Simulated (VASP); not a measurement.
# GaAs (R3m) in VASP: relaxation of the atoms with HSE06

Aim: the relaxation of the atoms of GaAs with HSE06.

Program: VASP 6.6.1. These are calculated values, not measurements. Logs are shortened: lines on timing, memory, paths and dates and some standing lists are left out, and cuts for length are marked.

## 1. The cell of the first run

Symmetry: R3m, No. 160, trigonal system. The conventional cell has a = 3.998 Å, b = 3.998 Å, c = 9.793 Å, α = 90.00°, β = 90.00°, γ = 120.00°. Ga (site symmetry 3m) has 4 As at 2.43 to 2.50 Å within 3.2 Å. As (site symmetry 3m) has 4 Ga at 2.43 to 2.50 Å within 3.2 Å.

## 2. Relaxation of the atoms, HSE06

The input, POSCAR:

```
GaAs
1.0
    0.0000000000      2.8270000000      2.8270000000
    2.8270000000      0.0000000000      2.8270000000
    2.8270000000      2.8270000000      0.0000000000
Ga As
1 1
Direct
    0.0000000000      0.0000000000      0.0000000000
    0.2550000000      0.2550000000      0.2550000000
```

The input, INCAR.step1:

```
SYSTEM = GaAs
PREC = Accurate
ENCUT = 450
EDIFF = 1E-5
ISMEAR = -1
SIGMA = 0.1
LREAL = .FALSE.
LASPH = .TRUE.
NELM = 120
ALGO = Normal
LWAVE = .TRUE.
LCHARG = .FALSE.
GGA = PE
NBANDS = 16
GGA_COMPAT = .FALSE.
IBRION = 2
EDIFFG = -0.01
NELMIN = 4
NSW = 100
```

The input, INCAR.step2:

```
SYSTEM = GaAs
PREC = Accurate
ENCUT = 450
EDIFF = 1E-7
ISMEAR = -1
SIGMA = 0.1
LREAL = .FALSE.
LASPH = .TRUE.
NELM = 120
ALGO = Normal
ISIF = 2
LWAVE = .FALSE.
LCHARG = .FALSE.
GGA = PE
LHFCALC = .TRUE.
HFSCREEN = 0.2079
PRECFOCK = Normal
IBRION = 2
NSW = 28
EDIFFG = -0.005
ISTART = 1
GGA_COMPAT = .FALSE.
NELMIN = 4
```

The input, KPOINTS:

```
regular mesh
0
G
  2 2 2
  0 0 0
```

Potentials or basis: VASP PAW PBE potentials, release 64 (Ga_d, As).

Started as:

```bash
> cat potpaw_PBE.64/Ga_d/POTCAR potpaw_PBE.64/As/POTCAR > POTCAR
> cp INCAR.step1 INCAR
> mpirun -np 1 vasp_std > vasp.out
> cp INCAR.step2 INCAR
> mpirun -np 1 vasp_std > vasp.out
```

OUTCAR:

```text
SYSTEM = GaAs
   PREC = Accurate
   ENCUT = 450
   EDIFF = 1E-7
   ISMEAR = -1
   LREAL = .FALSE.
   LASPH = .TRUE.
   NELM = 120
   ISIF = 2
   GGA = PE
   LHFCALC = .TRUE.
   HFSCREEN = 0.2079
   PRECFOCK = Normal
   IBRION = 2
   NSW = 28
   EDIFFG = -0.005
   ISTART = 1
   NELMIN = 4

 ion  position               nearest neighbor table
   1  0.000  0.000  0.000-   2 2.43   2 2.43   2 2.43   2 2.50
   2  0.255  0.255  0.255-   1 2.43   1 2.43   1 2.43   1 2.50

  LATTYP: Found a face centered cubic cell.
 ALAT       =     5.6540000000

  Lattice vectors:

 A1 = (   0.0000000000,   2.8270000000,   2.8270000000)
 A2 = (   2.8270000000,   0.0000000000,   2.8270000000)
 A3 = (   2.8270000000,   2.8270000000,   0.0000000000)

Analysis of symmetry for initial positions (statically):
=====================================================================
 Subroutine PRICEL returns:
 Original cell was already a primitive cell.

 Routine SETGRP: Setting up the symmetry group for a
 face centered cubic supercell.

 Subroutine GETGRP returns: Found  6 space group operations
 (whereof  6 operations were pure point group operations)
 out of a pool of 48 trial point group operations.

The static configuration has the point symmetry C_3v.

Analysis of symmetry for dynamics (positions and initial velocities):
=====================================================================
 Subroutine PRICEL returns:
 Original cell was already a primitive cell.

 Routine SETGRP: Setting up the symmetry group for a
 face centered cubic supercell.

 Subroutine GETGRP returns: Found  6 space group operations
 (whereof  6 operations were pure point group operations)
 out of a pool of 48 trial point group operations.

The dynamic configuration has the point symmetry C_3v.

 Subroutine INISYM returns: Found  6 space group operations
 (whereof  6 operations are pure point group operations),
 and found     1 'primitive' translations

----------------------------------------------------------------------------------------

                                     Primitive cell

  volume of cell :      45.1864

  direct lattice vectors                    reciprocal lattice vectors
     0.000000000  2.827000000  2.827000000    -0.176865936  0.176865936  0.176865936
     2.827000000  0.000000000  2.827000000     0.176865936 -0.176865936  0.176865936
     2.827000000  2.827000000  0.000000000     0.176865936  0.176865936 -0.176865936

  length of vectors
     3.997981741  3.997981741  3.997981741     0.306340787  0.306340787  0.306340787

  position of ions in fractional coordinates (direct lattice)
     0.000000000  0.000000000  0.000000000
     0.255000000  0.255000000  0.255000000

  ion indices of the primitive-cell ions
   primitive index   ion index
                 1           1
                 2           2

----------------------------------------------------------------------------------------

 KPOINTS: regular mesh

Automatic generation of k-mesh.
 Grid dimensions read from file:
 generate k-points for:    2    2    2

 Generating k-lattice:

  Cartesian coordinates                     Fractional coordinates (reciprocal lattice)
    -0.088432968  0.088432968  0.088432968     0.500000000  0.000000000  0.000000000
     0.088432968 -0.088432968  0.088432968     0.000000000  0.500000000  0.000000000
     0.088432968  0.088432968 -0.088432968     0.000000000  0.000000000  0.500000000

  Length of vectors
     0.153170393  0.153170393  0.153170393

  Shift w.r.t. Gamma in fractional coordinates (k-lattice)
     0.000000000  0.000000000  0.000000000

 Subroutine IBZKPT returns following result:
 ===========================================

 Found      4 irreducible k-points:

 Following reciprocal coordinates:
            Coordinates               Weight
  0.000000  0.000000  0.000000      1.000000
  0.500000  0.000000  0.000000      3.000000
  0.500000  0.500000  0.500000      1.000000
  0.500000  0.500000  0.000000      3.000000
   k-points           NKPTS =      4   k-points in BZ     NKDIM =      8   number of bands    NBANDS=     13
   number of dos      NEDOS =    301   number of ions     NIONS =      2
   total plane-waves  NPLWV =  21952
   dimension x,y,z NGX =    28 NGY =   28 NGZ =   28
   dimension x,y,z NGXF=    56 NGYF=   56 NGZF=   56
   ions per type =               1   1
   NGX,Y,Z   is equivalent  to a cutoff of  11.64, 11.64, 11.64 a.u.
   NGXF,Y,Z  is equivalent  to a cutoff of  23.29, 23.29, 23.29 a.u.
 SYSTEM =  GaAs
   PREC   = accura    normal or accurate (medium, high low for compatibility)
   ISTART =      1    job   : 0-new  1-cont  2-samecut
   ICHARG =      0    charge: 1-file 2-atom 10-const
   ISPIN  =      1    spin polarized calculation?
   LNONCOLLINEAR =      F non collinear calculations
   LSORBIT =      F    spin-orbit coupling
   LASPH  =      T    aspherical Exc in radial PAW
   ENCUT  =  450.0 eV  33.07 Ry    5.75 a.u.   6.92  6.92  6.92*2*pi/ulx,y,z
   NELM   =    120;   NELMIN=  4; NELMDL=  0     # of ELM steps
   EDIFF  = 0.1E-06   stopping-criterion for ELM
   LREAL  =      F    real-space projection
   EDIFFG = -.5E-02   stopping-criterion for IOM
   NSW    =     28    number of steps for IOM
   IBRION =      2    ionic relax: 0-MD 1-quasi-New 2-CG
   NFREE  =      1    steps in history (QN), initial steepest desc. (CG)
   ISIF   =      2    stress and relaxation
   ISYM   =      3    0-nonsym 1-usesym 2-fastsym
   POTIM  = 0.5000    time-step for ionic-motion
   TEBEG  =    0.0;   TEEND  =   0.0 temperature during run
   PSTRESS=    0.0 pullay stress
   NELECT =      18.0000    total number of electrons
   NUPDOWN=      -1.0000    fix difference up-down
   EMIN   =  10.00;   EMAX   =-10.00  energy-range for DOS
   EFERMI =   0.00;   METHOD = LEGACY
   ISMEAR =    -1;   SIGMA  =   0.10  broadening in eV -4-tet -1-fermi 0-gaus
   EFERMI_NEDOS =   21; number of points for ismear=-14 and -15
   IALGO  =     38    algorithm
   IMIX   =      1    mixing-type and parameters
     AMIX     =   0.40;   BMIX     =  1.00
     AMIX_MAG =   1.60;   BMIX_MAG =  1.00
  volume/ion in A,a.u.               =      22.59       152.47
  Fermi-wavevector in a.u.,A,eV,Ry     =   1.204564  2.276296 19.741704  1.450974
  Thomas-Fermi vector in A             =   2.340285
   LORBIT       =      0    0 simple, 1 ext, 2 COOP (PROOUT), +10 PAW based schemes
   GGA     = PE    functional components
   LHFCALC =     T    Hartree Fock is set to
   PRECFOCK=normal    Normal, Fast or Accurate (Low or Medium for compatibility)
   ENCUT4O =  -1.0   cutoff for four orbital integrals eV
   NKREDX  =     1    reduce k-point grid by
   NKREDY  =     1    reduce k-point grid by
   NKREDZ  =     1    reduce k-point grid by
   AEXX    =    0.2500 exact exchange contribution
   HFSCREEN=    0.2079 screening length (either q_TF or 0.3 A-1)
   HFSCREENC=   0.2079 screening length for correlation (either q_TF or 0.3 A-1)
   ENCUTFOCK=  -1.0 apply spherical cutoff to Coloumb kernel
   IVDW    =     0    specifies the selected vdW correction
   LEPSILON=     F    determine dielectric tensor
   LRPA    =     F    only Hartree local field effects (RPA)
 conjugate gradient relaxation of ions
 non-spin polarized calculation
  energy-cutoff  :      450.00
  volume of cell :       45.19
 maximum number of plane-waves:       982
 NGX is ok and might be reduce to    28
  NGX = 24; NGY = 24; NGZ = 24

--------------------------------------- Ionic step        1  -------------------------------------------

 number of electron      17.9999986 magnetization

 Free energy of the ion-electron system (eV)
  ---------------------------------------------------
  ext. energy  EPLUGINS =         0.00000000
  ---------------------------------------------------
  free energy    TOTEN  =        -7.67417740 eV

  energy without entropy =       -7.67401153  energy(sigma->0) =       -7.67409447

------------------------ aborting loop because EDIFF is reached ----------------------------------------

  FORCE on cell =-STRESS in cart. coord.  units (eV):
  Direction    XX          YY          ZZ          XY          YZ          ZX
  --------------------------------------------------------------------------------------
  -------------------------------------------------------------------------------------
  Total        1.8243500      1.8243500      1.8243500     -0.1838518     -0.1838518     -0.1838518
  in kB       64.6861537     64.6861537     64.6861537     -6.5188511     -6.5188511     -6.5188511
  external PRESSURE =      64.6861537 kB  Pullay stress =       0.0000000 kB
[... 57 lines left out ...]
  energy  without entropy=       -7.6861780424  energy(sigma->0) =       -7.68623377

--------------------------------------- Ionic step        3  -------------------------------------------

 number of electron      17.9999996 magnetization

 Free energy of the ion-electron system (eV)
  ---------------------------------------------------
  ext. energy  EPLUGINS =         0.00000000
  ---------------------------------------------------
  free energy    TOTEN  =        -7.68632735 eV

  energy without entropy =       -7.68621603  energy(sigma->0) =       -7.68627169

 E-fermi :   4.5560     XC(G=0):  -7.7917

 val. band max:        3.5997808673   @ k =   0.0000   0.0000   0.0000
 cond. band min:       5.4361596682   @ k =   0.0000   0.0000   0.0000
 fundamental gap:      1.8363788009
 Fermi energy:         4.5559702249

 k-point     1 :       0.0000    0.0000    0.0000
  band No.  band energies     occupation
      1     -13.8999      2.00000
      2     -13.8997      2.00000
      3     -13.8997      2.00000
      4     -13.8194      2.00000
      5     -13.8194      2.00000
      6     -10.0979      2.00000
      7       3.5997      1.99986
      8       3.5998      1.99986
      9       3.5998      1.99986
     10       5.4362      0.00030
     11       8.2533      0.00000
     12       8.2533      0.00000
     13       8.2534      0.00000
[... 75 lines left out ...]
  FREE ENERGIE OF THE ION-ELECTRON SYSTEM (eV)
  ---------------------------------------------------
  free  energy   TOTEN  =        -7.6863273534 eV

  energy  without entropy=       -7.6862160342  energy(sigma->0) =       -7.68627169

 reached required accuracy - stopping structural energy minimisation
```

Run time: 2.4 min. Hardware: 1 thread of Intel Xeon 8481C, shared host; peak memory 0.28 GiB.

What came out:

| Property | Result |
| --- | --- |
| Free energy | -7.6863 eV |
| Energy gained by relaxing | 6.1 meV/atom |
| Ionic steps | 3 |
| Pressure after relaxing | 6.4 GPa |
| Band gap on the k mesh | 1.84 eV |

Step by step:
```csv
step,energy change (eV),largest force (eV/Å),pressure (GPa)
1,0.0000,0.4800,6.47
2,-0.0121,0.0286,6.39
3,-0.0121,0.0002,6.39
```

Final structure:
```yaml
crystal:
  lattice:
    - [0.00000, 2.82700, 2.82700]
    - [2.82700, 0.00000, 2.82700]
    - [2.82700, 2.82700, 0.00000]
  atoms:
    - { symbol: Ga, position: [0.00250, 0.00250, 0.00250] }
    - { symbol: As, position: [0.25250, 0.25250, 0.25250] }
```

Caveat: the k points lie up to 0.96 Å⁻¹ apart, too coarse for converged energies, forces and pressures; the PAW data sets were made with another functional, which shifts forces and pressure a little. A k mesh can miss the band edges.
